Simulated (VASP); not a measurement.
# PdSeO in VASP: a series of runs

The runs below take PdSeO through single point, with PBE.

Everything below comes from runs of VASP 6.6.1. Logs are shortened: lines on timing, memory, paths and dates and some standing lists are left out, and cuts for length are marked.

## Step 1: The cell of the first run

The cell holds a slab with vacuum, 3 atoms: a = 3.171 Å, b = 3.195 Å, c = 29.766 Å, α = 90.00°, β = 90.00°, γ = 119.75°.

## Step 2: Single point, PBE (uniaxial y strain +1.0%)

Contents of INCAR:

```
PREC = Accurate ; ENCUT = 520
EDIFF = 1E-7 ; ISMEAR = -1
SIGMA = 0.02 ; LREAL = False
LASPH = True ; NELM = 80
ALGO = Normal ; ISIF = 2
LWAVE = False ; LCHARG = False
LDIPOL = True ; IDIPOL = 3
DIPOL = 0.5 0.5 0.302 ; GGA = PE
NBANDS = 18
```

Contents of KPOINTS:

```
Automatic mesh
0
Gamma
  12 12 1
```

Contents of POSCAR:

```
PdSeO
1.0
    3.1712613312      0.0000000000      0.0000000000
   -1.5856306656      2.7738568036      0.0000000000
    0.0000000000      0.0000000000     29.7664869208
Pd O Se
1 1 1
Direct
    0.2224597933      0.4449195865      0.3080534894
    0.8901064136      0.7802128272      0.3428231101
    0.5541004598      0.1082009195      0.2561837490
```

Potentials or basis: VASP PAW PBE potentials, release 64 (Pd, O, Se).

Started as:

```console
cat potpaw_PBE.64/Pd/POTCAR potpaw_PBE.64/O/POTCAR potpaw_PBE.64/Se/POTCAR > POTCAR
mpirun -np 1 vasp_std > vasp.out
```

OUTCAR:

```text
PREC = Accurate
   ENCUT = 520
   EDIFF = 1E-7
   ISMEAR = -1
   LREAL = False
   LASPH = True
   NELM = 80
   ISIF = 2
   GGA = PE

 ion  position               nearest neighbor table
   1  0.222  0.445  0.308-   2 2.11   2 2.11   2 2.11   3 2.40   3 2.40   3 2.40
   2  0.890  0.780  0.343-   1 2.11   1 2.11   1 2.11
   3  0.554  0.108  0.256-   1 2.40   1 2.40   1 2.40

  LATTYP: Found a base centered orthorhombic cell.
 ALAT       =     3.1712613312
 B/A-ratio  =     1.7493713156
 C/A-ratio  =     9.3863241821

  Lattice vectors:

 A1 = (   1.5856306656,  -2.7738568036,   0.0000000000)
 A2 = (   1.5856306656,   2.7738568036,   0.0000000000)
 A3 = (   0.0000000000,   0.0000000000,  29.7664869208)

Analysis of symmetry for initial positions (statically):
=====================================================================
 Subroutine PRICEL returns:
 Original cell was already a primitive cell.

 Routine SETGRP: Setting up the symmetry group for a
 base centered orthorhombic supercell.

 Subroutine GETGRP returns: Found  2 space group operations
 (whereof  2 operations were pure point group operations)
 out of a pool of  8 trial point group operations.

The static configuration has the point symmetry C_1h.

Analysis of symmetry for dynamics (positions and initial velocities):
=====================================================================
 Subroutine PRICEL returns:
 Original cell was already a primitive cell.

 Routine SETGRP: Setting up the symmetry group for a
 base centered orthorhombic supercell.

 Subroutine GETGRP returns: Found  2 space group operations
 (whereof  2 operations were pure point group operations)
 out of a pool of  8 trial point group operations.

The dynamic configuration has the point symmetry C_1h.

 Subroutine INISYM returns: Found  2 space group operations
 (whereof  2 operations are pure point group operations),
 and found     1 'primitive' translations

----------------------------------------------------------------------------------------

                                     Primitive cell

  volume of cell :     261.8446

  direct lattice vectors                    reciprocal lattice vectors
     3.171261331  0.000000000  0.000000000     0.315331944  0.180254438  0.000000000
    -1.585630666  2.773856804  0.000000000     0.000000000  0.360508877  0.000000000
     0.000000000  0.000000000 29.766486921     0.000000000  0.000000000  0.033594828

  length of vectors
     3.171261331  3.195075300 29.766486921     0.363216048  0.360508877  0.033594828

  position of ions in fractional coordinates (direct lattice)
     0.222459793  0.444919586  0.308053489
     0.890106414  0.780212827  0.342823110
     0.554100460  0.108200919  0.256183749

  ion indices of the primitive-cell ions
   primitive index   ion index
                 1           1
                 2           2
                 3           3

----------------------------------------------------------------------------------------

 KPOINTS: Automatic mesh

Automatic generation of k-mesh.
 Grid dimensions read from file:
 generate k-points for:   12   12    1

 Generating k-lattice:

  Cartesian coordinates                     Fractional coordinates (reciprocal lattice)
     0.026277662  0.015021203  0.000000000     0.083333333  0.000000000  0.000000000
     0.000000000  0.030042406  0.000000000     0.000000000  0.083333333  0.000000000
     0.000000000  0.000000000  0.033594828     0.000000000  0.000000000  1.000000000

  Length of vectors
     0.030268004  0.030042406  0.033594828

  Shift w.r.t. Gamma in fractional coordinates (k-lattice)
     0.000000000  0.000000000  0.000000000

 Subroutine IBZKPT returns following result:
 ===========================================

 Found     43 irreducible k-points:

 Following reciprocal coordinates:
            Coordinates               Weight
  0.000000  0.000000  0.000000      1.000000
  0.083333  0.000000  0.000000      4.000000
  0.166667  0.000000  0.000000      4.000000
  0.250000  0.000000  0.000000      4.000000
  0.333333  0.000000  0.000000      4.000000
  0.416667  0.000000  0.000000      4.000000
[... 16 lines left out ...]
  0.333333  0.166667  0.000000      4.000000
  0.416667  0.166667  0.000000      4.000000
 [... further k-points ...]
   k-points           NKPTS =     43   k-points in BZ     NKDIM =     43   number of bands    NBANDS=     18
   number of dos      NEDOS =    301   number of ions     NIONS =      3
   total plane-waves  NPLWV = 129024
   dimension x,y,z NGX =    24 NGY =   24 NGZ =  224
   dimension x,y,z NGXF=    48 NGYF=   48 NGZF=  448
   ions per type =               1   1   1
   NGX,Y,Z   is equivalent  to a cutoff of  12.58, 12.49, 12.51 a.u.
   NGXF,Y,Z  is equivalent  to a cutoff of  25.16, 24.98, 25.02 a.u.
 SYSTEM =  unknown system
   PREC   = accura    normal or accurate (medium, high low for compatibility)
   ISTART =      0    job   : 0-new  1-cont  2-samecut
   ICHARG =      2    charge: 1-file 2-atom 10-const
   ISPIN  =      1    spin polarized calculation?
   LNONCOLLINEAR =      F non collinear calculations
   LSORBIT =      F    spin-orbit coupling
   LASPH  =      T    aspherical Exc in radial PAW
   ENCUT  =  520.0 eV  38.22 Ry    6.18 a.u.   5.90  5.94 55.35*2*pi/ulx,y,z
   NELM   =     80;   NELMIN=  2; NELMDL= -5     # of ELM steps
   EDIFF  = 0.1E-06   stopping-criterion for ELM
   LREAL  =      F    real-space projection
   EDIFFG = 0.1E-05   stopping-criterion for IOM
   NSW    =      0    number of steps for IOM
   IBRION =     -1    ionic relax: 0-MD 1-quasi-New 2-CG
   NFREE  =      0    steps in history (QN), initial steepest desc. (CG)
   ISIF   =      2    stress and relaxation
   ISYM   =      2    0-nonsym 1-usesym 2-fastsym
   POTIM  = 0.5000    time-step for ionic-motion
   TEBEG  =    0.0;   TEEND  =   0.0 temperature during run
   PSTRESS=    0.0 pullay stress
   NELECT =      22.0000    total number of electrons
   NUPDOWN=      -1.0000    fix difference up-down
   EMIN   =  10.00;   EMAX   =-10.00  energy-range for DOS
   EFERMI =   0.00;   METHOD = LEGACY
   ISMEAR =    -1;   SIGMA  =   0.02  broadening in eV -4-tet -1-fermi 0-gaus
   EFERMI_NEDOS =   21; number of points for ismear=-14 and -15
   IALGO  =     38    algorithm
   IMIX   =      4    mixing-type and parameters
     AMIX     =   0.40;   BMIX     =  1.00
     AMIX_MAG =   1.60;   BMIX_MAG =  1.00
  volume/ion in A,a.u.               =      87.28       589.00
  Fermi-wavevector in a.u.,A,eV,Ry     =   0.717025  1.354981  6.995100  0.514125
  Thomas-Fermi vector in A             =   1.805598
   LORBIT       =      0    0 simple, 1 ext, 2 COOP (PROOUT), +10 PAW based schemes
   GGA     = PE    functional components
   LHFCALC =     F    Hartree Fock is set to
   AEXX    =    0.0000 exact exchange contribution
   IVDW    =     0    specifies the selected vdW correction
   LEPSILON=     F    determine dielectric tensor
   LRPA    =     F    only Hartree local field effects (RPA)
 non-spin polarized calculation
  energy-cutoff  :      520.00
  volume of cell :      261.84
 maximum number of plane-waves:      7097
   NGX = 11   NGY = 11   NGZ =111

 number of electron      21.9999998 magnetization

 dipolmoment           0.000000      0.000000      0.146494 electrons x Angstroem

 Free energy of the ion-electron system (eV)
  ---------------------------------------------------
  ext. energy  EPLUGINS =         0.00000000
  ---------------------------------------------------
  free energy    TOTEN  =       -13.83403724 eV

  energy without entropy =      -13.83398848  energy(sigma->0) =      -13.83401286

 E-fermi :  -4.1605     XC(G=0):  -2.2880

 val. band max:       -4.3064647996   @ k =   0.0833   0.1667   0.0000
 cond. band min:      -4.0577938285   @ k =   0.3333   0.3333   0.0000
 fundamental gap:      0.2486709711
 Fermi energy:        -4.1604695860

 k-point     1 :       0.0000    0.0000    0.0000
  band No.  band energies     occupation
      1     -21.6785      2.00000
      2     -18.9049      2.00000
      3     -10.1048      2.00000
      4      -9.6656      2.00000
      5      -9.6163      2.00000
      6      -7.3833      2.00000
[... 10 lines left out ...]
     17       2.0584      0.00000
     18       2.9676      0.00000

 k-point     2 :       0.0833    0.0000    0.0000
  band No.  band energies     occupation
      1     -21.6451      2.00000
      2     -18.8355      2.00000
      3     -10.1214      2.00000
      4      -9.6032      2.00000
      5      -9.5515      2.00000
      6      -7.4758      2.00000
[... 10 lines left out ...]
     17       2.2381      0.00000
     18       3.1075      0.00000

 k-point     3 :       0.1667    0.0000    0.0000
  band No.  band energies     occupation
      1     -21.5582      2.00000
      2     -18.6268      2.00000
      3     -10.1428      2.00000
      4      -9.4586      2.00000
      5      -9.3457      2.00000
      6      -7.8733      2.00000
[... 10 lines left out ...]
     17       2.7370      0.00000
     18       3.5016      0.00000

 k-point     4 :       0.2500    0.0000    0.0000
  band No.  band energies     occupation
      1     -21.4504      2.00000
      2     -18.2871      2.00000
      3     -10.1056      2.00000
      4      -9.3195      2.00000
      5      -9.1954      2.00000
      6      -8.4374      2.00000
[... 10 lines left out ...]
     17       3.4018      0.00000
     18       3.9404      0.00000

 k-point     5 :       0.3333    0.0000    0.0000
  band No.  band energies     occupation
      1     -21.3558      2.00000
      2     -17.8613      2.00000
      3     -10.1434      2.00000
      4      -9.6555      2.00000
      5      -9.2711      2.00000
      6      -8.2833      2.00000
[... 10 lines left out ...]
     17       3.3344      0.00000
     18       3.8378      0.00000

 k-point     6 :       0.4167    0.0000    0.0000
  band No.  band energies     occupation
      1     -21.2948      2.00000
      2     -17.4686      2.00000
      3     -10.7574      2.00000
      4      -9.5184      2.00000
      5      -9.2937      2.00000
      6      -7.9936      2.00000
[... 10 lines left out ...]
     17       4.2549      0.00000
     18       4.9913      0.00000

 k-point     7 :       0.5000    0.0000    0.0000
  band No.  band energies     occupation
      1     -21.2742      2.00000
      2     -17.3001      2.00000
      3     -11.0544      2.00000
      4      -9.3495      2.00000
      5      -9.3087      2.00000
      6      -8.0130      2.00000
[... 10 lines left out ...]
     17       5.1613      0.00000
     18       5.7022      0.00000

 k-point     8 :       0.0000    0.0833    0.0000
  band No.  band energies     occupation
      1     -21.6458      2.00000
      2     -18.8374      2.00000
      3     -10.1282      2.00000
      4      -9.5837      2.00000
      5      -9.5615      2.00000
      6      -7.5029      2.00000
[... 10 lines left out ...]
     17       2.2360      0.00000
     18       3.1059      0.00000
[... 229 lines left out ...]
     17       2.7300      0.00000
     18       3.4952      0.00000

 k-point    20 :       0.0833    0.1667    0.0000
  band No.  band energies     occupation
      1     -21.4913      2.00000
      2     -18.4322      2.00000
      3     -10.1248      2.00000
      4      -9.3707      2.00000
      5      -9.1947      2.00000
      6      -8.1406      2.00000
[... 10 lines left out ...]
     17       3.1777      0.00000
     18       3.8652      0.00000

 k-point    21 :       0.1667    0.1667    0.0000
  band No.  band energies     occupation
      1     -21.4041      2.00000
      2     -18.1071      2.00000
      3     -10.0475      2.00000
      4      -9.4059      2.00000
      5      -9.0978      2.00000
      6      -8.2678      2.00000
[... 10 lines left out ...]
     17       3.7446      0.00000
     18       4.3693      0.00000

 k-point    22 :       0.2500    0.1667    0.0000
  band No.  band energies     occupation
      1     -21.3259      2.00000
      2     -17.7094      2.00000
      3     -10.1484      2.00000
      4      -9.4715      2.00000
      5      -9.1715      2.00000
      6      -8.4130      2.00000
[... 10 lines left out ...]
     17       4.1529      0.00000
     18       5.0217      0.00000

 k-point    23 :       0.3333    0.1667    0.0000
  band No.  band energies     occupation
      1     -21.2741      2.00000
      2     -17.3513      2.00000
      3     -10.5583      2.00000
      4      -9.4463      2.00000
      5      -9.1808      2.00000
      6      -8.2932      2.00000
[... 10 lines left out ...]
     17       5.0431      0.00000
     18       5.4148      0.00000

 k-point    24 :       0.4167    0.1667    0.0000
  band No.  band energies     occupation
      1     -21.2556      2.00000
      2     -17.1958      2.00000
      3     -10.7802      2.00000
      4      -9.4660      2.00000
      5      -9.0955      2.00000
      6      -8.2145      2.00000
[... 10 lines left out ...]
     17       5.5811      0.00000
     18       5.6786      0.00000

 [... further k-points ...]

------------------------ aborting loop because EDIFF is reached ----------------------------------------

 vacuum level on the upper side and lower side of the slab       (xc-potential included)         1.449        -1.491

  FORCE on cell =-STRESS in cart. coord.  units (eV):
  Direction    XX          YY          ZZ          XY          YZ          ZX
  --------------------------------------------------------------------------------------
  -------------------------------------------------------------------------------------
  Total        3.6656848      3.4577356      1.0090204      0.0000000      0.0093300      0.0000000
  in kB       22.4296267     21.1572252      6.1740034      0.0000000      0.0570886      0.0000000
  external PRESSURE =      16.5869518 kB  Pullay stress =       0.0000000 kB

 VOLUME and BASIS-vectors are now :
 -----------------------------------------------------------------------------
  energy-cutoff  :      520.00
  volume of cell :      261.84
      direct lattice vectors                 reciprocal lattice vectors
     3.171261331  0.000000000  0.000000000     0.315331944  0.180254438  0.000000000
    -1.585630666  2.773856804  0.000000000     0.000000000  0.360508877  0.000000000
     0.000000000  0.000000000 29.766486921     0.000000000  0.000000000  0.033594828

 POSITION                                       TOTAL-FORCE (eV/Angst)
 -----------------------------------------------------------------------------------
      0.00000      1.23414      9.16967        -0.000000      0.000118      0.142594
      1.58563      2.16420     10.20464         0.000000      0.003607      0.314726
      1.58563      0.30013      7.62569        -0.000000     -0.003725     -0.457319
 -----------------------------------------------------------------------------------
    total drift:                                0.000001     -0.000175     -0.000273

  FREE ENERGIE OF THE ION-ELECTRON SYSTEM (eV)
  ---------------------------------------------------
  free  energy   TOTEN  =       -13.8340372409 eV

  energy  without entropy=      -13.8339884774  energy(sigma->0) =      -13.83401286

 vacuum level on the upper side and lower side of the slab         3.505         0.512
```

Run time: 5.5 min. Hardware: 1 thread of Intel Xeon Platinum 8488C (Sapphire Rapids), shared host; peak memory 0.51 GiB.

What came out:

```
Free energy            : -13.8340 eV
Largest force          : 0.457 eV/Å
Band gap on the k mesh : 0.25 eV (least direct gap 1.01 eV)
```

Forces on the atoms (eV/Å):
```
Pd   0.000  0.000  0.143
O    0.000  0.004  0.315
Se   0.000 -0.004 -0.457
```

Caveat: the cell differs from its parent crystal (uniaxial y strain +1.0%).

[end of part 1 of 2]
